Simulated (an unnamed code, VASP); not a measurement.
# One calculation of TiB4, two programs

File INCAR:

```
PREC = Accurate
ENCUT = 520
EDIFF = 1E-6
ISMEAR = 0
SIGMA = 0.1
LREAL = F
LASPH = T
NELM = 80
ALGO = Normal
ISIF = 2
LWAVE = F
LCHARG = T
GGA = PE
IVDW = 12
LELF = T
LVHAR = T
NBANDS = 20
```

Contents of KPOINTS:

```
regular mesh
0
Gamma
  6 6 4
```

The input POSCAR:

```
TiB4
1.0
    1.5194068106     -2.5919255432      0.0000000000
    1.5194068106      2.5919255432      0.0000000000
   -0.5351510141      0.0000000000      4.8591972299
Ti B
1 4
Direct
    0.0000000000      0.0000000000      0.0000000000
    0.5806493677      0.2411295889      0.6716414265
    0.2411295889      0.5806493677      0.6716414265
    0.7588704111      0.4193506323      0.3283585735
    0.4193506323      0.7588704111      0.3283585735
```

Input for the unnamed code:

```yaml
crystal:
  lattice:
    - [1.5194068106, -2.5919255432, 0.0]
    - [1.5194068106, 2.5919255432, 0.0]
    - [-0.5351510141, 0.0, 4.8591972299]
  atoms:
    - { symbol: Ti, position: [0.0, 0.0, 0.0] }
    - { symbol: B, position: [0.5806493677, 0.2411295889, 0.6716414265] }
    - { symbol: B, position: [0.2411295889, 0.5806493677, 0.6716414265] }
    - { symbol: B, position: [0.7588704111, 0.4193506323, 0.3283585735] }
    - { symbol: B, position: [0.4193506323, 0.7588704111, 0.3283585735] }
basis:
  ecutwfc: 420
kpoints:
  mp_grid: { grid: [6, 6, 4] }
hamiltonian:
  xc: pbe
  dispersion: d3bj
scf:
  occupations: { method: gaussian, width: 0.1 }
  lower_state_search: "off"
output:
  forces: true
  stress: true
  eigenvalues: true
```

Change from the starting cell: the structure that the rattled cell fell into.

Alike in both runs: task single point; functional PBE; dispersion D3(BJ); k mesh 6 × 6 × 4; occupations gaussian, width 0.1 eV; no spin polarisation.

```csv
,VASP,unnamed code
version,VASP 6.6.1,unnamed code
potentials or method,"VASP PAW PBE potentials, release 64 (Ti_sv, B), cutoff 520 eV","scalar-relativistic, plane waves, PAW"
valence electrons in the cell,24,24
```

The unnamed code gave:

| Item | Value |
| --- | --- |
| gap on the k mesh at the Fermi level (eV) | none |
| pressure (GPa) | 0.0 |
| traceless stress, the component that is largest in VASP (GPa) | -0.91 |
| rms of the force components (eV/Å) | 0.026 |

Question: What did VASP give for the same quantities?

Answer: gap on the k mesh at the Fermi level (eV): none; pressure (GPa): 0.2; traceless stress, the component that is largest in VASP (GPa): -0.95; rms of the force components (eV/Å): 0.027.

Atom by atom the forces differ by 0.002 eV/Å (rms over components). A gap of «none» marks a metal or a gap that the smearing closes.

The k mesh is coarse, so the values compare programs but aren't converged.

Time and hardware:

- unnamed code: 1.5 s of wall time on 1 thread of an Intel Xeon Platinum 8488C (Sapphire Rapids), started by `dft run input.yaml --threads 1 --pin off --max-ram 2048MiB --backend cpu --events-out ev --progress --plain --runs-dir out`.

Each time is that of a single run on a host shared with other jobs, which can slow it. A time includes anything else that the run computed. The unnamed code was a development build.
